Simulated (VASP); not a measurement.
**AlRu: single point with PBE**

AlRu:

```
CELL_PARAMETERS angstrom
2.99160 0.00000 0.00000
0.00000 2.99160 0.00000
0.00000 0.00000 2.99160
ATOMIC_POSITIONS crystal
Ru 0.50000 0.50000 0.50000
Al 0.00000 0.00000 0.00000
```

- Program: VASP 6.6.1
- Task: single point
- Functional: PBE
- Potentials or basis: VASP PAW PBE potentials, release 64 (Ru_pv, Al)
- Cutoff: 500 eV
- k mesh: 9 × 9 × 9
- Occupations: gaussian, width 0.026 eV
- Spin: no spin polarisation

| Item | Value |
| --- | --- |
| Pressure | 2.5 GPa |
| Band gap on the k mesh | zero (an odd number of electrons rules out a gap without spin polarisation) |

Levels at points of the mesh, in eV from the Fermi level:
```csv
k point,band 6,band 7,band 8,band 9,band 10,band 11,band 12,band 13
"(0.00, 0.00, 0.00)",-3.47,0.25,0.25,0.25,6.18,6.18,6.18,11.07
```

Wall time 9.5 s on 1 thread of Intel Xeon 8259CL, on a shared host, peak memory 0.14 GiB.
